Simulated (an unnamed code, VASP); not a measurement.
This is a calculation of NaF for the unnamed code.

File input:

```
crystal:
  lattice:
    - [0.0, 2.3505298169, 2.3505298169]
    - [2.3505298169, 0.0, 2.3505298169]
    - [2.3505298169, 2.3505298169, 0.0]
  atoms:
    - { symbol: Na, position: [0.0, 0.0, 0.0] }
    - { symbol: F, position: [0.5, 0.5, 0.5] }
hamiltonian:
  xc: pbe0
  pseudopotentials: { kind: paw }
kpoints:
  mp_grid: { grid: [6, 6, 6] }
scf:
  occupations: { method: fermi_dirac, width: 0.05 }
output:
  forces: true
  stress: true
  eigenvalues: true
```

Task: Translate it to VASP 6.6.1. Potentials there: VASP PAW PBE potentials, release 64 (Na_pv, F).

Result: As run (the cutoff follows the program's own potentials):

File POSCAR:

```
NaF
1.0
    0.0000000000      2.3505298169      2.3505298169
    2.3505298169      0.0000000000      2.3505298169
    2.3505298169      2.3505298169      0.0000000000
Na F
1 1
Direct
    0.0000000000      0.0000000000      0.0000000000
    0.5000000000      0.5000000000      0.5000000000
```

Contents of INCAR.step1:

```
  PREC = Accurate
  ENCUT = 520
  EDIFF = 1E-5
  ISMEAR = -1
  SIGMA = 0.05
  LREAL = False
  LASPH = True
  NELM = 60
  ALGO = Normal
  ISIF = 2
  LWAVE = True
  LCHARG = False
  NBANDS = 14
  GGA = PE
```

The input INCAR.step2:

```
  PREC = Accurate
  ENCUT = 520
  EDIFF = 1E-6
  ISMEAR = -1
  SIGMA = 0.05
  LREAL = False
  LASPH = True
  NELM = 60
  ALGO = Normal
  ISIF = 2
  LWAVE = False
  LCHARG = False
  GGA = PE
  LHFCALC = True
  AEXX = 0.25
  PRECFOCK = Normal
  NBANDS = 14
  ISTART = 1
```

The input KPOINTS:

```
regular mesh
0
Gamma
  6 6 6
```

Potentials or basis: VASP PAW PBE potentials, release 64 (Na_pv, F).

Run with:

```bash
$ cat potpaw_PBE.64/Na_pv/POTCAR potpaw_PBE.64/F/POTCAR > POTCAR
$ cp INCAR.step1 INCAR
$ mpirun -np 1 vasp_std > vasp.out
$ cp INCAR.step2 INCAR
$ mpirun -np 1 vasp_std > vasp.out
```

Both were run:

|  | VASP | unnamed code | unnamed code less VASP |
| --- | --- | --- | --- |
| gap on the k mesh at the Fermi level (eV) | 8.98 | 9.00 | +0.022 |
| least direct gap on the mesh (eV) | 8.98 | 9.00 | +0.022 |
| pressure (GPa) | -1.8 | -1.9 | -0.03 |

The functional is the same, so the differences come from potentials, cutoffs and numerics. VASP's potentials hold 14 valence electrons a cell and the unnamed code's 16, so a difference there can come from the potentials and not from the codes.

Run times:

|  | unnamed code | VASP |
| --- | --- | --- |
| wall time | 5.5 s | not given |
| run on | 2 threads | 1 core |
| processor | AMD EPYC 7R13 (Zen 3) | Intel Xeon Platinum 8259CL (Skylake/Cascade Lake) |
| GPUs | 1 NVIDIA H100 GPU | none |
| launch command | not recorded | `mpirun -np 1 vasp_std > vasp.out` |

Each run was timed once on a host shared with other jobs, which can slow it. A run may also have computed things that aren't shown. The unnamed code was a development build.
